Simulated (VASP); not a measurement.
# Re (P6_3/mmc) in VASP: a series of runs

Re is run at these levels: PBE+D4, PBEsol, revPBE, PBE+D3(BJ); tasks: single point.

Everything below comes from runs of VASP 6.6.1. Logs are shortened: lines on timing, memory, paths and dates and some standing lists are left out, and cuts for length are marked.

### Step 1. The cell of the first run

The structure is hexagonal, space group P6_3/mmc (No. 194). The conventional cell has a = 2.765 Å, b = 2.765 Å, c = 4.474 Å, α = 90.00°, β = 90.00°, γ = 120.00°. Re (site symmetry -6m2) has 12 Re at 2.75 to 2.77 Å within 3.6 Å.

### Step 2. Single point, PBE+D4

File INCAR:

```
SYSTEM = Re
  PREC = Accurate
  ENCUT = 600
  EDIFF = 1E-6
  ISMEAR = 0
  SIGMA = 0.1
  LREAL = .FALSE.
  LASPH = .TRUE.
  NELM = 120
  ALGO = Normal
  ISIF = 2
  LWAVE = .FALSE.
  LCHARG = .FALSE.
  GGA = PE
  IVDW = 13
  NBANDS = 14
  ISYM = 0
  GGA_COMPAT = .FALSE.
```

File KPOINTS:

```
Automatic mesh
0
G
  6 8 1
  0 0 0
```

File POSCAR:

```
Re
1.0
    2.7653363785      0.0000000000      0.0000000000
   -1.3826681893      2.3948515538      0.0000000000
    0.0000000000      0.0000000000      4.4735766300
Re
2
Direct
    0.3333333333      0.6666666667      0.2500000000
    0.6666666667      0.3333333333      0.7500000000
```

Potentials or basis: VASP PAW PBE potentials, release 64 (Re).

Started as:

```console
$ cat potpaw_PBE.64/Re/POTCAR > POTCAR
$ mpirun -np 1 vasp_std > vasp.out
```

OUTCAR:

```text
SYSTEM = Re
   PREC = Accurate
   ENCUT = 600
   EDIFF = 1E-6
   ISMEAR = 0
   LREAL = .FALSE.
   LASPH = .TRUE.
   NELM = 120
   ISIF = 2
   GGA = PE
   IVDW = 13
   ISYM = 0

 ion  position               nearest neighbor table
   1  0.333  0.667  0.250-   2 2.75   2 2.75   2 2.75   2 2.75   2 2.75   2 2.75
   2  0.667  0.333  0.750-   1 2.75   1 2.75   1 2.75   1 2.75   1 2.75   1 2.75

IMPORTANT INFORMATION: All symmetrisations will be switched off!
NOSYMM: (Re-)initialisation of all symmetry stuff for point group C_1.

----------------------------------------------------------------------------------------

                                     Primitive cell

  volume of cell :      29.6266

  direct lattice vectors                    reciprocal lattice vectors
     2.765336378  0.000000000  0.000000000     0.361619660  0.208781208  0.000000000
    -1.382668189  2.394851554  0.000000000     0.000000000  0.417562416  0.000000000
     0.000000000  0.000000000  4.473576630     0.000000000  0.000000000  0.223534787

  length of vectors
     2.765336378  2.765336379  4.473576630     0.417562416  0.417562416  0.223534787

  position of ions in fractional coordinates (direct lattice)
     0.333333333  0.666666667  0.250000000
     0.666666667  0.333333333  0.750000000

  ion indices of the primitive-cell ions
   primitive index   ion index
                 1           1
                 2           2

----------------------------------------------------------------------------------------

 KPOINTS: Automatic mesh

Automatic generation of k-mesh.
 Grid dimensions read from file:
 generate k-points for:    6    8    1

 Generating k-lattice:

  Cartesian coordinates                     Fractional coordinates (reciprocal lattice)
     0.060269943  0.034796868  0.000000000     0.166666667 -0.000000000  0.000000000
     0.000000000  0.052195302  0.000000000     0.000000000  0.125000000  0.000000000
     0.000000000  0.000000000  0.223534787     0.000000000  0.000000000  1.000000000

  Length of vectors
     0.069593736  0.052195302  0.223534787

  Shift w.r.t. Gamma in fractional coordinates (k-lattice)
     0.000000000  0.000000000  0.000000000

 -----------------------------------------------------------------------------
|                                                                             |
|           W    W    AA    RRRRR   N    N  II  N    N   GGGG   !!!           |
|           W    W   A  A   R    R  NN   N  II  NN   N  G    G  !!!           |
|           W    W  A    A  R    R  N N  N  II  N N  N  G       !!!           |
|           W WW W  AAAAAA  RRRRR   N  N N  II  N  N N  G  GGG   !            |
|           WW  WW  A    A  R   R   N   NN  II  N   NN  G    G                |
|           W    W  A    A  R    R  N    N  II  N    N   GGGG   !!!           |
|                                                                             |
|     Your reciprocal lattice and k-lattice belong to different lattice       |
|     classes:                                                                |
[... 85 lines left out ...]
   LORBIT       =      0    0 simple, 1 ext, 2 COOP (PROOUT), +10 PAW based schemes
   GGA     = PE    functional components
   LHFCALC =     F    Hartree Fock is set to
   AEXX    =    0.0000 exact exchange contribution
   IVDW    =    13    specifies the selected vdW correction
   LEPSILON=     F    determine dielectric tensor
   LRPA    =     F    only Hartree local field effects (RPA)
 non-spin polarized calculation
 Gauss-broadening in eV      SIGMA  =   0.10
  energy-cutoff  :      600.00
  volume of cell :       29.63
 maximum number of plane-waves:      1013
 NGX is ok and might be reduce to    24

 number of electron      14.0000000 magnetization

 Free energy of the ion-electron system (eV)
  ---------------------------------------------------
  ext. energy  EPLUGINS =         0.00000000
  ---------------------------------------------------
  free energy    TOTEN  =       -24.75131781 eV

  energy without entropy =      -24.74193694  energy(sigma->0) =      -24.74662737

 E-fermi :   7.5767     XC(G=0): -13.6821

 val. band max:        7.5451765564   @ k =   0.0000   0.1250   0.0000
 cond. band min:       7.6435784807   @ k =   0.3333   0.3750   0.0000
 fundamental gap:      0.0984019243
 Fermi energy:         7.5767301036

 k-point     1 :       0.0000    0.0000    0.0000
  band No.  band energies     occupation
      1      -2.0260      2.00000
      2       1.1629      2.00000
      3       6.1790      2.00000
      4       6.1866      2.00000
      5       6.3032      2.00000
      6       6.9945      2.00000
      7       7.0003      2.00000
      8       8.1080      0.00000
      9       8.1323      0.00000
     10       8.4721      0.00000
     11      11.2465      0.00000
     12      11.2685      0.00000
     13      17.8162      0.00000
     14      21.8430      0.00000
[... 377 lines left out ...]
      1       2.5849      2.00000
      2       2.8191      2.00000
      3       2.9309      2.00000
      4       4.9433      2.00000
      5       5.6652      2.00000
      6       6.5543      2.00000
      7       7.0805      2.00000
      8      10.1002      0.00000
      9      11.4992      0.00000
     10      11.7169      0.00000
     11      13.3937      0.00000
     12      16.4968      0.00000
     13      18.0423      0.00000
     14      18.6736      0.00000

 [... further k-points ...]

------------------------ aborting loop because EDIFF is reached ----------------------------------------

  DFT-D4 for vdW energy calculation

  Edisp (eV):   -1.40620

  FORCE on cell =-STRESS in cart. coord.  units (eV):
  Direction    XX          YY          ZZ          XY          YZ          ZX
  --------------------------------------------------------------------------------------
  -------------------------------------------------------------------------------------
  Total      -0.11804    -0.29315    -1.04857    -0.20108     0.00000    -0.00001
  in kB      -6.38358   -15.85342   -56.70546   -10.87423     0.00021    -0.00034
  external pressure =      -26.31 kB  Pullay stress =        0.00 kB

 VOLUME and BASIS-vectors are now :
 -----------------------------------------------------------------------------
  energy-cutoff  :      600.00
  volume of cell :       29.63
      direct lattice vectors                 reciprocal lattice vectors
     2.765336378  0.000000000  0.000000000     0.361619660  0.208781208  0.000000000
    -1.382668189  2.394851554  0.000000000     0.000000000  0.417562416  0.000000000
     0.000000000  0.000000000  4.473576630     0.000000000  0.000000000  0.223534787

 POSITION                                       TOTAL-FORCE (eV/Angst)
 -----------------------------------------------------------------------------------
     -0.00000      1.59657      1.11839         0.102026      0.152497      0.000003
      1.38267      0.79828      3.35518        -0.102026     -0.152497     -0.000003
 -----------------------------------------------------------------------------------
    total drift:                               -0.000044      0.000067      0.000002

  FREE ENERGIE OF THE ION-ELECTRON SYSTEM (eV)
  ---------------------------------------------------
  free  energy   TOTEN  =       -26.1575211246 eV

  energy  without entropy=      -26.1481402562  energy(sigma->0) =      -26.15283069
```

Run time: 18 s. Hardware: 1 thread of Intel Xeon Platinum 8259CL at 2.50GHz (Skylake/Cascade Lake), shared host; peak memory 0.16 GiB.

Results:

```
Free energy                : -26.1575 eV
Pressure                   : -2.6 GPa
Largest force              : 0.183 eV/Å
Band gap on the k mesh     : zero (bands 7 and 8 overlap by 0.35 eV)
Dispersion energy per atom : -0.703 eV
```

Forces on the atoms (eV/Å):
```
Re   0.102  0.152  0.000
Re  -0.102 -0.152  0.000
```

Levels at points of the mesh, in eV from the Fermi level:
| k point | band 5 | band 6 | band 7 | band 8 | band 9 | band 10 |
| --- | --- | --- | --- | --- | --- | --- |
| (0.00, 0.00, 0.00) | -1.27 | -0.58 | -0.58 | 0.53 | 0.56 | 0.90 |
| (0.50, 0.00, 0.00) | -1.45 | -1.07 | -0.32 | 4.12 | 4.64 | 4.66 |
| (0.00, 0.50, 0.00) | -1.44 | -1.06 | -0.33 | 4.12 | 4.64 | 4.64 |
| (0.50, 0.50, 0.00) | -1.45 | -1.07 | -0.32 | 4.12 | 4.64 | 4.66 |

Caveat: the k points lie up to 1.40 Å⁻¹ apart, too coarse for converged energies, forces and pressures; spin-orbit coupling is left out, which moves the levels of the heavy elements.

### Step 3. Single point, PBEsol, collinear spin, zero start

File INCAR:

```
PREC = Accurate
ENCUT = 600
EDIFF = 1E-6
ISMEAR = -1
SIGMA = 0.15
LREAL = False
LASPH = True
NELM = 200
ALGO = Normal
ISIF = 2
LWAVE = False
LCHARG = False
ISPIN = 2
MAGMOM = 0 0
LORBIT = 11
LMAXMIX = 4
GGA = PS
NBANDS = 18
GGA_COMPAT = False
```

File KPOINTS:

```
regular mesh
0
Gamma
  6 6 4
```

POSCAR is that of step 2.

Potentials or basis: VASP PAW PBE potentials, release 64 (Re).

Started as:

```console
$ cat potpaw_PBE.64/Re/POTCAR > POTCAR
$ mpirun -np 1 vasp_std > vasp.out
```

Wall time 32 s (1 thread of Intel Xeon Platinum 8259CL at 2.50GHz (Skylake/Cascade Lake), shared host); peak memory 0.18 GiB.

Results (log left out):

| Item | Value |
| --- | --- |
| Free energy | -26.7945 eV |
| Pressure | -5.9 GPa |
| Band gap on the k mesh | zero (filled and empty bands overlap) |
| Net moment | 0.00 μB per cell |
| Valence electrons inside the program's atomic spheres | Re 6.14 |

Stress tensor (GPa, compression positive):
```
-5.76  0.00  0.00
 0.00 -5.76  0.00
 0.00  0.00 -6.33
```

Levels at points of the mesh, in eV from the Fermi level:
Spin up:
```
           k point  band 3  band 4  band 5  band 6  band 7  band 8  band 9  band 10  band 11  band 12
(0.00, 0.00, 0.00)   -1.59   -1.56   -1.56   -0.73   -0.73    0.20    0.20     0.58     3.34     3.34
(0.50, 0.00, 0.00)   -5.21   -1.91   -1.73   -1.38   -0.61    3.96    4.33     4.48     6.02     7.02
(0.00, 0.00, 0.50)   -2.38   -2.38   -1.68   -1.68   -1.68   -1.68    2.53     2.53     2.53     2.53
(0.50, 0.00, 0.50)   -4.06   -4.06    0.40    0.40    0.91    0.91    4.26     4.26     4.74     4.74
```
Spin down:
| k point | band 3 | band 4 | band 5 | band 6 | band 7 | band 8 | band 9 | band 10 | band 11 | band 12 |
| --- | --- | --- | --- | --- | --- | --- | --- | --- | --- | --- |
| (0.00, 0.00, 0.00) | -1.59 | -1.56 | -1.56 | -0.73 | -0.73 | 0.20 | 0.20 | 0.58 | 3.34 | 3.34 |
| (0.50, 0.00, 0.00) | -5.21 | -1.91 | -1.73 | -1.38 | -0.61 | 3.96 | 4.33 | 4.48 | 6.02 | 7.02 |
| (0.00, 0.00, 0.50) | -2.38 | -2.38 | -1.68 | -1.68 | -1.68 | -1.68 | 2.53 | 2.53 | 2.53 | 2.53 |
| (0.50, 0.00, 0.50) | -4.06 | -4.06 | 0.40 | 0.40 | 0.91 | 0.91 | 4.26 | 4.26 | 4.74 | 4.74 |

Caveat: the k points lie up to 0.44 Å⁻¹ apart, too coarse for converged energies and pressures of a metal; the PAW data sets were made with another functional, which shifts forces and pressure a little; spin-orbit coupling is left out, which moves the levels of the heavy elements.

### Step 4. Single point, revPBE, collinear spin

File INCAR:

```
PREC = Accurate ; ENCUT = 600
EDIFF = 1E-6 ; ISMEAR = -1
SIGMA = 0.025851999786435532 ; LREAL = False
LASPH = True ; NELM = 200
ALGO = Normal ; ISIF = 2
LWAVE = False ; LCHARG = False
ISPIN = 2 ; MAGMOM = 2.23 2.23
LORBIT = 11 ; NUPDOWN = 5.0
LMAXMIX = 4 ; GGA = RE
NBANDS = 18 ; ISYM = 0
GGA_COMPAT = False
```

File KPOINTS:

```
Automatic mesh
0
Gamma
  2 10 1
  0.5 0.5 0.5
```

POSCAR is that of step 3.

Started as:

```console
$ cat potpaw_PBE.64/Re/POTCAR > POTCAR
$ mpirun -np 1 vasp_std > vasp.out
```

It took 21 s on 1 thread of Intel Xeon Platinum 8259CL at 2.50GHz (Skylake/Cascade Lake), shared host; peak memory 0.17 GiB.

Results (log left out):

```yaml
Free_energy: -18.2511 eV
Pressure: 62.6 GPa
Largest_force: 0.555 eV/Å
Net_moment: 5.00 μB per cell
Site_moments: Re +2.37 μB
Valence_electrons_inside_the_program's_atomic_spheres: Re 6.15
```

Forces on the atoms (eV/Å):
```
Re  -0.090  0.548  0.000
Re   0.090 -0.548  0.000
```

Stress tensor (GPa, compression positive):
```
62.04  1.80  0.00
 1.80 52.35  0.00
 0.00  0.00 73.33
```

Caveat: the k points lie up to 1.40 Å⁻¹ apart, too coarse for converged energies, forces and pressures; the PAW data sets were made with another functional, which shifts forces and pressure a little; spin-orbit coupling is left out, which moves the levels of the heavy elements; the total moment is fixed, so each spin has its own Fermi level and the state may be an excited one.

### Step 5. Single point, PBE+D3(BJ)

File INCAR:

```
SYSTEM = Re
PREC     = Accurate       ! precision mode
ENCUT    = 600            ! plane-wave cutoff, eV
EDIFF    = 1E-6           ! SCF threshold, eV
ISMEAR   = 0              ! smearing method
SIGMA    = 0.1            ! smearing width, eV
LREAL    = .FALSE.        ! projectors in reciprocal space
LASPH    = .TRUE.         ! aspherical terms in the spheres
NELM     = 120            ! most SCF steps
ALGO     = Normal         ! electronic algorithm
ISIF     = 2              ! what is computed and relaxed
LWAVE    = .FALSE.        ! write WAVECAR
LCHARG   = .TRUE.         ! write CHGCAR
GGA      = PE             ! functional
IVDW     = 12             ! dispersion correction
LELF     = .TRUE.         ! ELF
LVHAR    = .TRUE.       
NBANDS   = 14             ! bands
GGA_COMPAT= .FALSE.
```

File KPOINTS:

```
Automatic mesh
0
G
  9 9 6
  0 0 0
```

POSCAR is that of step 4.

Started as:

```console
$ cat potpaw_PBE.64/Re/POTCAR > POTCAR
$ mpirun -np 1 vasp_std > vasp.out
```

It took 22 s on 1 thread of Intel Xeon Platinum 8259CL at 2.50GHz (Skylake/Cascade Lake), shared host; peak memory 0.17 GiB.

Results (log left out):

```yaml
Free_energy: -26.1563 eV
Pressure: -4.1 GPa
Band_gap_on_the_k_mesh: zero (bands 7 and 8 overlap by 2.89 eV)
Dispersion_energy_per_atom: -0.651 eV
```

Stress tensor (GPa, compression positive):
```
-3.96  0.00  0.00
 0.00 -3.96  0.00
 0.00  0.00 -4.42
```

Levels at points of the mesh, in eV from the Fermi level:
```csv
k point,band 3,band 4,band 5,band 6,band 7,band 8,band 9,band 10,band 11,band 12
"(0.00, 0.00, 0.00)",-1.60,-1.57,-1.57,-0.75,-0.75,0.19,0.19,0.57,3.32,3.32
"(0.00, 0.00, 0.50)",-2.39,-2.39,-1.69,-1.69,-1.69,-1.69,2.51,2.51,2.51,2.51
```

Caveat: the cell stands under tension; spin-orbit coupling is left out, which moves the levels of the heavy elements.

### Step 6. Summary

```csv
level,spin,fixed moment (μB),k mesh,smearing,gap on the mesh (eV),pressure (GPa),moment (μB),largest force (eV/Å)
PBE+D4,off,-,6 × 8 × 1,gaussian 0.1 eV,none,-2.6,-,0.18
PBEsol,"collinear, zero start",-,6 × 6 × 4,fermi-dirac 0.15 eV,none,-5.9,0.00,-
revPBE,collinear,5.0,"2 × 10 × 1, shifted",fermi-dirac 0.025852 eV,-,62.6,5.00,0.56
PBE+D3(BJ),off,-,9 × 9 × 6,gaussian 0.1 eV,none,-4.1,-,-
```

Alike in all rows: task single point; potentials or basis VASP PAW PBE potentials, release 64 (Re); cell as given; cutoff (eV) 600.

Caveats: some runs use coarse meshes; spin-orbit coupling is left out, which moves the levels of the heavy elements; the PAW data sets were made with another functional, which shifts forces and pressure a little (at least some runs); the total moment is fixed, so each spin has its own Fermi level and the state may be an excited one (at least some runs); the cell stands under tension (at least some runs).

Total energies depend on the potentials used, so only differences within one code and one set of settings carry meaning.

The gap in the log of VASP goes by the Fermi energy; the results here count the filled bands.